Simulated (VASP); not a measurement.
# MgS (P6_3/mmc) in VASP: G0W0 quasiparticle levels with PBEsol

Aim: the G0W0 quasiparticle levels of MgS with PBEsol.

Everything below comes from runs of VASP 6.6.1. Logs are shortened: lines on timing, memory, paths and dates and some standing lists are left out, and cuts for length are marked.

### 1 The cell of the first run

It takes space group P6_3/mmc (No. 194, hexagonal). The conventional cell has a = 4.296 Å, b = 4.296 Å, c = 5.285 Å, α = 90.00°, β = 90.00°, γ = 120.00°. Mg (site symmetry -6m2) has 5 S at 2.48 to 2.64 Å within 3.3 Å. S (site symmetry -6m2) has 5 Mg at 2.48 to 2.64 Å within 3.3 Å.

### 2 G0W0 quasiparticle levels, PBEsol

Input file POSCAR:

```
MgS
1.0
    4.2955415896     -0.0000000001      0.0000000000
   -2.1477707948      3.7200481396      0.0000000000
    0.0000000000      0.0000000000      5.2850910741
Mg S
2 2
Direct
    0.3333333333      0.6666666667      0.2500000000
    0.6666666667      0.3333333333      0.7500000000
    0.6666666667      0.3333333333      0.2500000000
    0.3333333333      0.6666666667      0.7500000000
```

Input file INCAR.step1:

```
SYSTEM = MgS
  PREC = Accurate
  ENCUT = 500
  EDIFF = 1E-8
  ISMEAR = 0
  SIGMA = 0.01
  LREAL = .FALSE.
  LASPH = .TRUE.
  NELM = 80
  ALGO = Normal
  LWAVE = .TRUE.
  LCHARG = .FALSE.
  GGA = PS
```

Input file INCAR.step2:

```
SYSTEM = MgS
  PREC = Accurate
  ENCUT = 500
  EDIFF = 1E-8
  ISMEAR = 0
  SIGMA = 0.01
  LREAL = .FALSE.
  LASPH = .TRUE.
  NELM = 1
  ALGO = Exact
  LWAVE = .TRUE.
  LCHARG = .FALSE.
  GGA = PS
  NBANDS = 229
  LOPTICS = .TRUE.
  ISTART = 1
```

Input file INCAR.step3:

```
SYSTEM = MgS
  PREC = Accurate
  ENCUT = 500
  EDIFF = 1E-8
  ISMEAR = 0
  SIGMA = 0.01
  LREAL = .FALSE.
  LASPH = .TRUE.
  ALGO = EVGW0
  LWAVE = .FALSE.
  LCHARG = .FALSE.
  GGA = PS
  NELMGW = 1
  NBANDS = 229
  ENCUTGW = 60
  NOMEGA = 48
  PRECFOCK = Fast
  ISTART = 1
  NBANDSGW = 16
```

Input file KPOINTS:

```
Automatic mesh
0
G
  6 6 2
  0 0 0
```

Potentials or basis: VASP PAW PBE potentials, release 64 (Mg_GW, S_GW).

Run with:

```console
> cat potpaw_PBE.64/Mg_GW/POTCAR potpaw_PBE.64/S_GW/POTCAR > POTCAR
> cp INCAR.step1 INCAR
> mpirun -np 1 vasp_std > vasp.out
> cp INCAR.step2 INCAR
> mpirun -np 1 vasp_std > vasp.out
> cp INCAR.step3 INCAR
> mpirun -np 1 vasp_std > vasp.out
```

OUTCAR:

```text
SYSTEM = MgS
   PREC = Accurate
   ENCUT = 500
   EDIFF = 1E-8
   ISMEAR = 0
   LREAL = .FALSE.
   LASPH = .TRUE.
   GGA = PS
   NELMGW = 1
   ENCUTGW = 60
   PRECFOCK = Fast
   ISTART = 1

 ion  position               nearest neighbor table
   1  0.333  0.667  0.250-
   2  0.667  0.333  0.750-
   3  0.667  0.333  0.250-
   4  0.333  0.667  0.750-

  LATTYP: Found a hexagonal cell.
 ALAT       =     4.2955415896
 C/A-ratio  =     1.2303666404

  Lattice vectors:

 A1 = (   4.2955415896,  -0.0000000001,   0.0000000000)
 A2 = (  -2.1477707948,   3.7200481396,   0.0000000000)
 A3 = (   0.0000000000,   0.0000000000,   5.2850910741)

Analysis of symmetry for initial positions (statically):
=====================================================================
 Subroutine PRICEL returns:
 Original cell was already a primitive cell.

 Routine SETGRP: Setting up the symmetry group for a
 hexagonal supercell.

 Subroutine GETGRP returns: Found 24 space group operations
 (whereof 12 operations were pure point group operations)
 out of a pool of 24 trial point group operations.

The static configuration has the point symmetry D_3d.
 The point group associated with its full space group is D_6h.

Analysis of symmetry for dynamics (positions and initial velocities):
=====================================================================
 Subroutine PRICEL returns:
 Original cell was already a primitive cell.

 Routine SETGRP: Setting up the symmetry group for a
 hexagonal supercell.

 Subroutine GETGRP returns: Found 24 space group operations
 (whereof 12 operations were pure point group operations)
 out of a pool of 24 trial point group operations.

The dynamic configuration has the point symmetry D_3d.
 The point group associated with its full space group is D_6h.

 Subroutine INISYM returns: Found 24 space group operations
 (whereof 12 operations are pure point group operations),
 and found     1 'primitive' translations

----------------------------------------------------------------------------------------

                                     Primitive cell

  volume of cell :      84.4538

  direct lattice vectors                    reciprocal lattice vectors
     4.295541590 -0.000000000  0.000000000     0.232799515  0.134406863  0.000000000
    -2.147770795  3.720048140  0.000000000     0.000000000  0.268813726  0.000000000
     0.000000000  0.000000000  5.285091074     0.000000000  0.000000000  0.189211498

  length of vectors
     4.295541590  4.295541590  5.285091074     0.268813726  0.268813726  0.189211498

  position of ions in fractional coordinates (direct lattice)
     0.333333333  0.666666667  0.250000000
     0.666666667  0.333333333  0.750000000
     0.666666667  0.333333333  0.250000000
     0.333333333  0.666666667  0.750000000

  ion indices of the primitive-cell ions
   primitive index   ion index
                 1           1
                 2           2
                 3           3
                 4           4

----------------------------------------------------------------------------------------

 KPOINTS: Automatic mesh

Automatic generation of k-mesh.
 Grid dimensions read from file:
 generate k-points for:    6    6    2

 Generating k-lattice:

  Cartesian coordinates                     Fractional coordinates (reciprocal lattice)
     0.038799919  0.022401144  0.000000000     0.166666667  0.000000000  0.000000000
     0.000000000  0.044802288  0.000000000     0.000000000  0.166666667  0.000000000
     0.000000000  0.000000000  0.094605749     0.000000000  0.000000000  0.500000000

  Length of vectors
     0.044802288  0.044802288  0.094605749

  Shift w.r.t. Gamma in fractional coordinates (k-lattice)
     0.000000000  0.000000000  0.000000000

 Subroutine IBZKPT returns following result:
 ===========================================

 Found     14 irreducible k-points:

 Following reciprocal coordinates:
            Coordinates               Weight
  0.000000  0.000000  0.000000      1.000000
  0.166667  0.000000  0.000000      6.000000
  0.333333  0.000000  0.000000      6.000000
  0.500000  0.000000  0.000000      3.000000
  0.166667  0.166667  0.000000      6.000000
  0.333333  0.166667  0.000000     12.000000
  0.333333  0.333333  0.000000      2.000000
  0.000000  0.000000  0.500000      1.000000
  0.166667  0.000000  0.500000      6.000000
  0.333333  0.000000  0.500000      6.000000
  0.500000  0.000000  0.500000      3.000000
  0.166667  0.166667  0.500000      6.000000
  0.333333  0.166667  0.500000     12.000000
  0.333333  0.333333  0.500000      2.000000
   k-points           NKPTS =     14   k-points in BZ     NKDIM =     72   number of bands    NBANDS=    229
   number of dos      NEDOS =    301   number of ions     NIONS =      4
   total plane-waves  NPLWV =  40960
   dimension x,y,z NGX =    32 NGY =   32 NGZ =   40
   dimension x,y,z NGXF=    64 NGYF=   64 NGZF=   80
   ions per type =               2   2
   NGX,Y,Z   is equivalent  to a cutoff of  12.38, 12.38, 12.58 a.u.
   NGXF,Y,Z  is equivalent  to a cutoff of  24.77, 24.77, 25.16 a.u.
 SYSTEM =  MgS
   PREC   = accura    normal or accurate (medium, high low for compatibility)
   ISTART =      1    job   : 0-new  1-cont  2-samecut
   ICHARG =      0    charge: 1-file 2-atom 10-const
   ISPIN  =      1    spin polarized calculation?
   LNONCOLLINEAR =      F non collinear calculations
   LSORBIT =      F    spin-orbit coupling
   LASPH  =      T    aspherical Exc in radial PAW
   ENCUT  =  500.0 eV  36.75 Ry    6.06 a.u.   7.83  7.83  9.64*2*pi/ulx,y,z
   NELM   =     60;   NELMIN=  2; NELMDL=  0     # of ELM steps
   EDIFF  = 0.1E-07   stopping-criterion for ELM
   LREAL  =      F    real-space projection
   EDIFFG = 0.1E-06   stopping-criterion for IOM
   NSW    =      0    number of steps for IOM
   IBRION =     -1    ionic relax: 0-MD 1-quasi-New 2-CG
   NFREE  =      0    steps in history (QN), initial steepest desc. (CG)
   ISIF   =      0    stress and relaxation
   ISYM   =      3    0-nonsym 1-usesym 2-fastsym
   POTIM  = 0.5000    time-step for ionic-motion
   TEBEG  =    0.0;   TEEND  =   0.0 temperature during run
   PSTRESS=    0.0 pullay stress
   NELECT =      16.0000    total number of electrons
   NUPDOWN=      -1.0000    fix difference up-down
   EMIN   =  10.00;   EMAX   =-10.00  energy-range for DOS
   EFERMI =   0.00;   METHOD = LEGACY
   ISMEAR =     0;   SIGMA  =   0.01  broadening in eV -4-tet -1-fermi 0-gaus
   EFERMI_NEDOS =   21; number of points for ismear=-14 and -15
   IALGO  =     38    algorithm
   IMIX   =      4    mixing-type and parameters
     AMIX     =   0.40;   BMIX     =  1.00
     AMIX_MAG =   1.60;   BMIX_MAG =  1.00
  volume/ion in A,a.u.               =      21.11       142.48
  Fermi-wavevector in a.u.,A,eV,Ry     =   0.940247  1.776809 12.028420  0.884064
  Thomas-Fermi vector in A             =   2.067639
   LORBIT       =      0    0 simple, 1 ext, 2 COOP (PROOUT), +10 PAW based schemes
   GGA     = PS    functional components
   LHFCALC =     T    Hartree Fock is set to
   PRECFOCK=fast      Normal, Fast or Accurate (Low or Medium for compatibility)
   ENCUT4O =  -1.0   cutoff for four orbital integrals eV
   NKREDX  =     1    reduce k-point grid by
   NKREDY  =     1    reduce k-point grid by
   NKREDZ  =     1    reduce k-point grid by
   AEXX    =    1.0000 exact exchange contribution
   HFSCREEN=    0.0000 screening length (either q_TF or 0.3 A-1)
   HFSCREENC=   0.0000 screening length for correlation (either q_TF or 0.3 A-1)
   ENCUTFOCK=  -1.0 apply spherical cutoff to Coloumb kernel
   IVDW    =     0    specifies the selected vdW correction
   LEPSILON=     F    determine dielectric tensor
   LRPA    =     F    only Hartree local field effects (RPA)
   LRPAFORCE           =     F    calculate RPA forces
   ENCUTGW             =  60.0    cutoff for response function in eV
   ENCUTGWSOFT         =  48.0    soft cutoff for Coulomb kernel in GW response function in eV
   ENCUTLF             =  -1.0    cutoff for local field effects
   NELMGW              =     1    number of iterations in solving QP/BSE equation
   NELMHF              =     1    number of iterations in the inner HF iteration
   NKREDLFX            =     1    NKREDLFY  =   1   NKREDLFZ  =   1
 non-spin polarized calculation
 Gauss-broadening in eV      SIGMA  =   0.01
  energy-cutoff  :      500.00
  volume of cell :       84.45
 maximum number of plane-waves:      2173
 NGX is ok and might be reduce to    32
  NGX = 18; NGY = 18; NGZ = 24
   NGX = 15   NGY = 15   NGZ = 19
 maximum number of plane-waves:       102
 NGX is ok and might be reduce to    14

 QP shifts <psi_nk| G(iteration)W_0 |psi_nk>: iteration 1
 for sc-GW calculations column KS-energies equals QP-energies in previous step
 and V_xc(KS)=  KS-energies - (<T + V_ion + V_H > + <T+V_H+V_ion>^1  + <V_x>^1)

 k-point   1 :       0.0000    0.0000    0.0000
  band No.  KS-energies  QP-energies   sigma(KS)   V_xc(KS)     V^pw_x(r,r')   Z            occupation Imag(sigma)

      1     -10.0071     -10.5439     -13.4974     -12.7043     -20.8507       0.6769       2.0000       1.3493
      2      -8.5154      -8.8645     -14.2596     -13.7448     -21.3725       0.6781       2.0000       1.0456
      3      -1.5663      -2.5811     -12.3858     -10.9878     -15.3750       0.7259       2.0000       0.1373
      4       0.3054      -0.5789     -13.3741     -12.2004     -15.7578       0.7534       2.0000       0.0903
      5       0.3054      -0.5789     -13.3741     -12.2004     -15.7578       0.7534       2.0000       0.0903
      6       1.4613       0.6808     -13.7568     -12.7371     -15.8525       0.7654       2.0000       0.0783
[... 8 lines left out ...]
     15      10.0342      10.9314      -8.0115      -9.1706      -3.8801       0.7741       0.0000      -0.0963
     16      10.0342      10.9314      -8.0115      -9.1706      -3.8801       0.7741       0.0000      -0.0963

 k-point   2 :       0.1667    0.0000    0.0000
  band No.  KS-energies  QP-energies   sigma(KS)   V_xc(KS)     V^pw_x(r,r')   Z            occupation Imag(sigma)

      1      -9.8779     -10.4039     -13.5616     -12.7896     -20.8898       0.6814       2.0000       1.3224
      2      -8.5392      -8.8961     -14.2731     -13.7472     -21.3828       0.6788       2.0000       1.0489
      3      -1.3802      -2.3889     -12.4422     -11.0608     -15.3674       0.7302       2.0000       0.1318
      4      -0.2125      -1.1301     -12.8263     -11.6025     -15.2804       0.7497       2.0000       0.0976
      5       0.1003      -0.8105     -13.2098     -11.9997     -15.6363       0.7527       2.0000       0.0930
      6       0.8661       0.0538     -13.1503     -12.0845     -15.2747       0.7622       2.0000       0.0821
[... 8 lines left out ...]
     15       9.7684      10.5960      -7.8194      -8.8836      -3.7474       0.7777       0.0000      -0.0948
     16      10.6124      11.5247      -8.1863      -9.3752      -3.9205       0.7673       0.0000      -0.1098

 k-point   3 :       0.3333    0.0000    0.0000
  band No.  KS-energies  QP-energies   sigma(KS)   V_xc(KS)     V^pw_x(r,r')   Z            occupation Imag(sigma)

      1      -9.5510     -10.0426     -13.7436     -13.0236     -21.0071       0.6828       2.0000       1.2539
      2      -8.6522      -9.0340     -14.2484     -13.6901     -21.3632       0.6839       2.0000       1.0699
      3      -1.0270      -2.0045     -12.2462     -10.9252     -14.9147       0.7399       2.0000       0.1158
      4      -0.8719      -1.8536     -12.6150     -11.2829     -15.3765       0.7370       2.0000       0.1186
      5      -0.2168      -1.1626     -13.0121     -11.7478     -15.5176       0.7480       2.0000       0.0976
      6       0.0786      -0.8018     -12.7671     -11.5995     -15.1270       0.7541       2.0000       0.0943
[... 194 lines left out ...]
      1      -9.0075      -9.4384     -14.0732     -13.4459     -21.2485       0.6868       2.0000       1.1464
      2      -9.0075      -9.4384     -14.0732     -13.4459     -21.2485       0.6868       2.0000       1.1464
      3      -1.7688      -2.7548     -12.1615     -10.8009     -15.1373       0.7247       2.0000       0.1427
      4      -1.7688      -2.7548     -12.1615     -10.8009     -15.1373       0.7247       2.0000       0.1427
      5       0.0046      -0.9395     -12.7274     -11.4751     -15.1306       0.7539       2.0000       0.0945
      6       0.0046      -0.9395     -12.7274     -11.4751     -15.1306       0.7539       2.0000       0.0945
[... 8 lines left out ...]
     15      11.1295      12.0693      -8.8077     -10.0476      -4.4124       0.7580       0.0000      -0.1258
     16      11.1295      12.0693      -8.8077     -10.0476      -4.4124       0.7580       0.0000      -0.1258

 k-point  14 :       0.3333    0.3333    0.5000
  band No.  KS-energies  QP-energies   sigma(KS)   V_xc(KS)     V^pw_x(r,r')   Z            occupation Imag(sigma)

      1      -8.9623      -9.3889     -14.1194     -13.4990     -21.2864       0.6877       2.0000       1.1352
      2      -8.9623      -9.3889     -14.1194     -13.4990     -21.2864       0.6877       2.0000       1.1352
      3      -1.7773      -2.7524     -12.1994     -10.8487     -15.1835       0.7220       2.0000       0.1433
      4      -1.7773      -2.7524     -12.1994     -10.8487     -15.1835       0.7220       2.0000       0.1433
      5      -0.4025      -1.3911     -12.3712     -11.0506     -14.8590       0.7486       2.0000       0.1010
      6      -0.4025      -1.3911     -12.3712     -11.0506     -14.8590       0.7486       2.0000       0.1010
[... 8 lines left out ...]
     15      10.6710      11.5159      -7.7665      -8.8754      -3.3397       0.7620       0.0000      -0.1299
     16      10.6710      11.5159      -7.7665      -8.8754      -3.3397       0.7620       0.0000      -0.1299
```

Wall time 17 min (1 thread of Intel Xeon Platinum 8488C (Sapphire Rapids), shared host); peak memory 1.6 GiB.

Results:

* Quasiparticle gap: 4.14 eV
* Least direct quasiparticle gap: 4.14 eV
* Band gap of the starting levels on the mesh: 2.84 eV
* Least direct gap of the starting levels on the mesh: 2.84 eV

Caveat: the k points lie up to 0.59 Å⁻¹ apart; bands, screening cutoff and mesh are small and nothing is extrapolated, so the quasiparticle values aren't converged.
